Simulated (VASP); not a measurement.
# CdC2 (I4/mmm) in VASP: further runs, part 2 of 2

VASP 6.6.1. Earlier steps stand in the parts before.

## (4) Single point, LDA

This run uses another cell than the first one, of 12.52 Å³/atom, 0.831 times its volume.

Input file INCAR:

```
SYSTEM = CdC2
ALGO = Normal
EDIFF = 1E-6
ENCUT = 520
ISIF = 2
ISMEAR = 0
LASPH = .True.
LCHARG = .True.
LELF = .True.
LREAL = .False.
LVHAR = .True.
LWAVE = .False.
NBANDS = 17
NELM = 100
PREC = Accurate
SIGMA = 0.1
```

Input file KPOINTS:

```
k-points
0
Gamma
  8 8 8
  0 0 0
```

Input file POSCAR:

```
CdC2
1.0
   -1.7833289526      1.7833289526      2.9521903650
    1.7833289526     -1.7833289526      2.9521903650
    1.7833289526      1.7833289526     -2.9521903650
Cd C
1 2
Direct
    0.0000000000      0.0000000000      0.0000000000
    0.5978927200      0.5978927200      0.0000000000
    0.4021072800      0.4021072800      0.0000000000
```

Launch:

```sh
cat potpaw_LDA.64/Cd/POTCAR potpaw_LDA.64/C/POTCAR > POTCAR
mpirun -np 1 vasp_std > vasp.out
```

Run time: 18 s. Hardware: 1 thread of Intel Xeon 6975P-C (Granite Rapids), shared host; peak memory 0.17 GiB.

Results (log left out):

```
Free energy            : -17.2878 eV
Pressure               : 19.4 GPa
Largest force          : 11.080 eV/Å
Band gap on the k mesh : 0.73 eV, indirect (least direct gap 1.10 eV)
```

Forces in eV/Å, atoms in the order of the input:
```
Cd    0.000   0.000   0.000
C     0.000   0.000  11.080
C     0.000   0.000 -11.080
```

Stress tensor (GPa, compression positive):
```
 8.48  0.00  0.00
 0.00  8.48  0.00
 0.00  0.00 41.17
```

Levels at points of the mesh, in eV from the valence-band top:
```csv
k point,band 8,band 9,band 10,band 11,band 12,band 13
"(0.00, 0.00, 0.00)",-2.98,-2.98,-2.78,4.84,4.84,5.81
"(0.50, 0.00, 0.00)",-3.45,-1.97,-1.91,4.00,4.96,5.65
"(0.50, 0.50, 0.00)",-4.51,-4.27,-2.86,2.70,4.03,7.12
"(0.50, 0.50, 0.50)",-4.05,-4.05,-0.48,0.78,7.35,7.35
```

Caveat: forces of over 1 eV/Å act on the atoms, so gaps and moduli don't describe the material at rest.

## (5) Single point, LDA

This run uses another cell than the first one, of 15.01 Å³/atom, 0.996 times its volume.

Input file INCAR:

```
SYSTEM = CdC2
PREC = Accurate ; ENCUT = 520
EDIFF = 1E-6 ; ISMEAR = 0
SIGMA = 0.1 ; LREAL = .FALSE.
LASPH = .TRUE. ; NELM = 100
ALGO = Normal ; ISIF = 2
LWAVE = .FALSE. ; LCHARG = .FALSE.
GGA = CA ; NBANDS = 17
```

Input file KPOINTS:

```
regular mesh
0
G
  8 8 8
  0 0 0
```

Input file POSCAR:

```
CdC2
1.0
   -2.0435787977      2.0435787977      2.6947303805
    2.0435787977     -2.0435787977      2.6947303805
    2.0435787977      2.0435787977     -2.6947303805
Cd C
1 2
Direct
    0.0000000000      0.0000000000      0.0000000000
    0.6148322779      0.6148322779      0.0000000000
    0.3851677221      0.3851677221      0.0000000000
```

Launch:

```sh
cat potpaw_LDA.64/Cd/POTCAR potpaw_LDA.64/C/POTCAR > POTCAR
mpirun -np 1 vasp_std > vasp.out
```

It took 19 s on 1 thread of Intel Xeon 6975P-C (Granite Rapids), shared host; peak memory 0.17 GiB.

Results (log left out):

```yaml
Free_energy: -18.2193 eV
Pressure: 1.1 GPa
Largest_force: 0.054 eV/Å
Band_gap_on_the_k_mesh: 3.27 eV, indirect (least direct gap 3.84 eV)
```

Forces on the atoms (eV/Å):
```
Cd   0.000  0.000  0.000
C    0.000  0.000 -0.054
C    0.000  0.000  0.054
```

Stress tensor (GPa, compression positive):
```
0.29 0.00 0.00
0.00 0.29 0.00
0.00 0.00 2.71
```

Levels at points of the mesh, in eV from the valence-band top:
| k point | band 7 | band 8 | band 9 | band 10 | band 11 | band 12 | band 13 | band 14 |
| --- | --- | --- | --- | --- | --- | --- | --- | --- |
| (0.00, 0.00, 0.00) | -4.06 | -3.48 | -1.21 | -1.21 | 4.94 | 4.94 | 7.12 | 9.57 |
| (0.50, 0.00, 0.00) | -4.84 | -2.66 | -1.14 | -0.73 | 3.27 | 4.15 | 6.10 | 7.61 |
| (0.50, 0.50, 0.00) | -4.60 | -4.07 | -2.62 | -1.62 | 3.63 | 6.69 | 7.42 | 7.69 |
| (0.50, 0.50, 0.50) | -6.00 | -2.80 | -2.80 | -1.61 | 4.20 | 7.06 | 7.20 | 7.20 |

## (6) Relaxation of cell and atoms, LDA

This run uses another cell than the first one, of 12.52 Å³/atom, 0.831 times its volume.

Input file INCAR:

```
SYSTEM = CdC2
  ALGO = Normal
  EDIFF = 1E-7
  EDIFFG = -0.05
  ENCUT = 600
  IBRION = 2
  ISIF = 3
  ISMEAR = 0
  LASPH = .True.
  LCHARG = .False.
  LREAL = .False.
  LWAVE = .False.
  NELM = 100
  NSW = 100
  PREC = Accurate
  SIGMA = 0.1
```

Input file KPOINTS:

```
k-points
0
Gamma
  8 8 8
  0 0 0
```

Input file POSCAR:

```
CdC2
1.0
   -1.7833289526      1.7833289526      2.9521903650
    1.7833289526     -1.7833289526      2.9521903650
    1.7833289526      1.7833289526     -2.9521903650
Cd C
1 2
Direct
    0.0000000000      0.0000000000      0.0000000000
    0.5978927200      0.5978927200      0.0000000000
    0.4021072800      0.4021072800      0.0000000000
```

Potentials or basis: VASP PAW LDA potentials, release 64 (Cd, C).

Launch:

```sh
cat potpaw_LDA.64/Cd/POTCAR potpaw_LDA.64/C/POTCAR > POTCAR
mpirun -np 1 vasp_std > vasp.out
```

OUTCAR:

```text
SYSTEM = CdC2
   EDIFF = 1E-7
   EDIFFG = -0.05
   ENCUT = 600
   IBRION = 2
   ISIF = 3
   ISMEAR = 0
   LASPH = .True.
   LREAL = .False.
   NELM = 100
   NSW = 100
   PREC = Accurate

 ion  position               nearest neighbor table
   1  0.000  0.000  0.000-   2 2.37   3 2.37   2 2.59   3 2.59   2 2.59   2 2.59   2 2.59   3 2.59
                             3 2.59   3 2.59
   2  0.598  0.598  0.000-   3 1.16   1 2.37   1 2.59   1 2.59   1 2.59   1 2.59
   3  0.402  0.402  0.000-   2 1.16   1 2.37   1 2.59   1 2.59   1 2.59   1 2.59

  LATTYP: Found a body centered tetragonal cell.
 ALAT       =     3.5666579052
 C/A-ratio  =     1.6554379161

  Lattice vectors:

 A1 = (  -1.7833289526,   1.7833289526,   2.9521903650)
 A2 = (   1.7833289526,  -1.7833289526,   2.9521903650)
 A3 = (   1.7833289526,   1.7833289526,  -2.9521903650)

Analysis of symmetry for initial positions (statically):
[... 379 lines left out ...]

 k-point     1 :       0.0000    0.0000    0.0000
  band No.  band energies     occupation
      1     -12.5350      2.00000
      2      -7.2389      2.00000
      3      -6.4070      2.00000
      4      -6.4070      2.00000
      5      -6.1875      2.00000
      6      -6.1835      2.00000
      7      -3.1850      2.00000
      8      -2.5266      2.00000
      9      -0.3428      2.00000
     10      -0.3428      2.00000
     11       5.7865      0.00000
     12       5.7865      0.00000
     13       7.9579      0.00000
     14      10.6086      0.00000
[... 377 lines left out ...]
      1     -11.9335      2.00000
      2      -7.8133      2.00000
      3      -6.4647      2.00000
      4      -6.4516      2.00000
      5      -6.0849      2.00000
      6      -6.0539      2.00000
      7      -3.6696      2.00000
      8      -1.7688      2.00000
      9      -0.9644      2.00000
     10      -0.7011      2.00000
     11       4.8978      0.00000
     12       5.0800      0.00000
     13       6.6101      0.00000
     14       9.1480      0.00000

 [... further k-points ...]
[... 5 lines left out ...]
  --------------------------------------------------------------------------------------
  -------------------------------------------------------------------------------------
  Total        0.1352336      0.1352336      0.1101502      0.0000000      0.0000000      0.0000000
  in kB        4.8711535      4.8711535      3.9676431      0.0000000      0.0000000      0.0000000
  external PRESSURE =       4.5699834 kB  Pullay stress =       0.0000000 kB
[... 18 lines left out ...]
  FREE ENERGIE OF THE ION-ELECTRON SYSTEM (eV)
  ---------------------------------------------------
  free  energy   TOTEN  =       -18.2182371262 eV

  energy  without entropy=      -18.2182371262  energy(sigma->0) =      -18.21823713

 reached required accuracy - stopping structural energy minimisation
```

OSZICAR:

```text
N       E                     dE             d eps       ncg     rms          rms(c)
DAV:   1     0.130402623646E+03    0.13040E+03   -0.12014E+04  1668   0.157E+03
DAV:   2    -0.155237756256E+02   -0.14593E+03   -0.13929E+03  1922   0.339E+02
DAV:   3    -0.219422561149E+02   -0.64185E+01   -0.63993E+01  1952   0.754E+01
[... 230 lines left out ...]
       N       E                     dE             d eps       ncg     rms          rms(c)
DAV:   1    -0.182182435608E+02   -0.97983E-05   -0.48667E-04  1652   0.205E-01    0.214E-02
DAV:   2    -0.182182386646E+02    0.48962E-05   -0.95677E-06  1832   0.364E-02    0.752E-03
DAV:   3    -0.182182372208E+02    0.14438E-05   -0.25009E-06  1880   0.139E-02    0.295E-03
DAV:   4    -0.182182371262E+02    0.94639E-07   -0.29340E-07  1664   0.585E-03
  24 F= -.18218237E+02 E0= -.18218237E+02  d E =-.423787E-03
```

CONTCAR:

```text
CdC2
   1.00000000000000
    -2.0251495794439536    2.0251495794439536    2.7113722212480038
     2.0251495794439536   -2.0251495794439536    2.7113722212480038
     2.0251495794439536    2.0251495794439536   -2.7113722212480038
  Cd              C
     1     2
Direct
     0.0000000000000000    0.0000000000000000    0.0000000000000000
     0.6143299143670543    0.6143299143670543    0.0000000000000000
     0.3856700856329456    0.3856700856329456    0.0000000000000000

  0.00000000E+00  0.00000000E+00  0.00000000E+00
  0.00000000E+00  0.00000000E+00  0.00000000E+00
  0.00000000E+00  0.00000000E+00  0.00000000E+00
```

Wall time 3.1 min (1 thread of Intel Xeon 6975P-C (Granite Rapids), shared host); peak memory 0.19 GiB.

What came out:

```
Free energy                            : -18.2182 eV
Relaxed volume                         : 14.83 Å³/atom
Relaxed cell                           : a = 3.944 Å, b = 3.944 Å, c = 3.944 Å, α = 118.21°, β = 118.21°, γ = 93.14°
Space group after relaxing (to 0.05 Å) : I4/mmm (No. 139)
Energy gained by relaxing              : 308.8 meV/atom
Ionic steps                            : 24
Pressure after relaxing                : 0.5 GPa
Largest force after relaxing           : 0.040 eV/Å
Band gap on the k mesh                 : 3.27 eV, indirect (least direct gap 3.84 eV)
```

Forces on the atoms (eV/Å):
```
Cd   0.000  0.000  0.000
C    0.000  0.000 -0.040
C    0.000  0.000  0.040
```

Step by step:
```
step  energy change (eV)  largest force (eV/Å)  pressure (GPa)  volume (Å³)
   1              0.0000               11.0594           19.17        37.55
   2              5.9824                1.1100          -14.78        46.10
   3              5.7764                1.3469          -15.53        45.10
   4              5.4479                2.3270          -16.70        44.01
   5              2.8668                8.2565          -18.39        40.72
   6              0.7039                8.5149          -14.10        39.12
   7             -0.1862                5.6400           -7.37        38.34
   8             -0.4526                2.8624           -1.90        37.94
   9             -0.5147                1.0051            1.52        37.75
  10             -0.5236                0.0448            3.40        37.65
  11             -0.5236                0.1188            3.53        37.65
  12             -0.6617                0.1773            1.47        38.94
  13             -0.9097                0.1199            2.31        42.61
  14             -0.9079                0.0301            3.95        43.46
  15             -0.9131                0.0515            3.16        43.09
  16             -0.8512                2.7827           -6.61        46.17
  17             -0.9200                0.7153            0.52        43.81
  18             -0.9177                0.8712           -0.78        45.28
  19             -0.9254                0.0046           -0.13        44.47
  20             -0.9259                0.1719            0.43        44.45
  21             -0.9259                0.1804            0.45        44.44
  22             -0.9261                0.0888            0.46        44.46
  23             -0.9263                0.0597            0.47        44.48
  24             -0.9263                0.0402            0.46        44.48
```

Final structure:
```
Cd C
1.0
    -2.02515    2.02515    2.71137
     2.02515   -2.02515    2.71137
     2.02515    2.02515   -2.71137
Cd C
1 2
Direct
  0.00000 0.00000 0.00000
  0.61433 0.61433 0.00000
  0.38567 0.38567 0.00000
```

Levels at points of the mesh, in eV from the valence-band top:
| k point | band 7 | band 8 | band 9 | band 10 | band 11 | band 12 | band 13 | band 14 |
| --- | --- | --- | --- | --- | --- | --- | --- | --- |
| (0.00, 0.00, 0.00) | -4.13 | -3.47 | -1.28 | -1.28 | 4.85 | 4.85 | 7.02 | 9.67 |
| (0.50, 0.00, 0.00) | -4.94 | -2.73 | -1.19 | -0.80 | 3.27 | 4.14 | 6.01 | 7.46 |
| (0.50, 0.50, 0.00) | -4.64 | -4.18 | -2.66 | -1.74 | 3.50 | 6.51 | 7.34 | 7.93 |
| (0.50, 0.50, 0.50) | -6.11 | -2.86 | -2.86 | -1.60 | 4.00 | 7.06 | 7.13 | 7.13 |

Caveat: the volume moved by over 15 % at a fixed basis, so the end points are rough; the relaxation stopped at a loose force limit of 0.05 eV/Å, so its end isn't a converged minimum. A k mesh can miss the band edges.

## (7) Overview

| task | cell | cutoff (eV) | smearing | gap on the mesh (eV) | pressure (GPa) | relaxed volume (Å³/atom) | largest force (eV/Å) |
| --- | --- | --- | --- | --- | --- | --- | --- |
| single point | a = 3.956 Å, angles 117.6, 117.6, 94.2°, 3 atoms | 520 | gaussian 0.02 eV | 3.28 | 1.0 | - | 0.05 |
| relaxation of cell and atoms | relaxed from a = 3.951 Å, angles 117.7, 117.7, 94.0°, 3 atoms | 600 | gaussian 0.02 eV | 3.30 | 0.0 | 15.03 | - |
| single point | a = 3.883 Å, angles 125.3, 125.3, 81.0°, 3 atoms | 520 | gaussian 0.1 eV | 0.73 | 19.4 | - | 11.08 |
| single point | a = 3.951 Å, angles 117.7, 117.7, 94.0°, 3 atoms | 520 | gaussian 0.1 eV | 3.27 | 1.1 | - | 0.05 |
| relaxation of cell and atoms | relaxed from a = 3.883 Å, angles 125.3, 125.3, 81.0°, 3 atoms | 600 | gaussian 0.1 eV | 3.27 | 0.5 | 14.83 | 0.04 |

Alike in all rows: level LDA; potentials or basis VASP PAW LDA potentials, release 64 (Cd, C); no spin polarisation; k mesh 8 × 8 × 8.

Caveats: forces of over 1 eV/Å act on the atoms, so gaps and moduli don't describe the material at rest (some runs); the volume moved by over 15 % at a fixed basis, so the end points are rough (some runs); the relaxation stopped at a loose force limit of 0.05 eV/Å, so its end isn't a converged minimum (some runs).

Absolute energies hang on the potentials; compare differences alone.
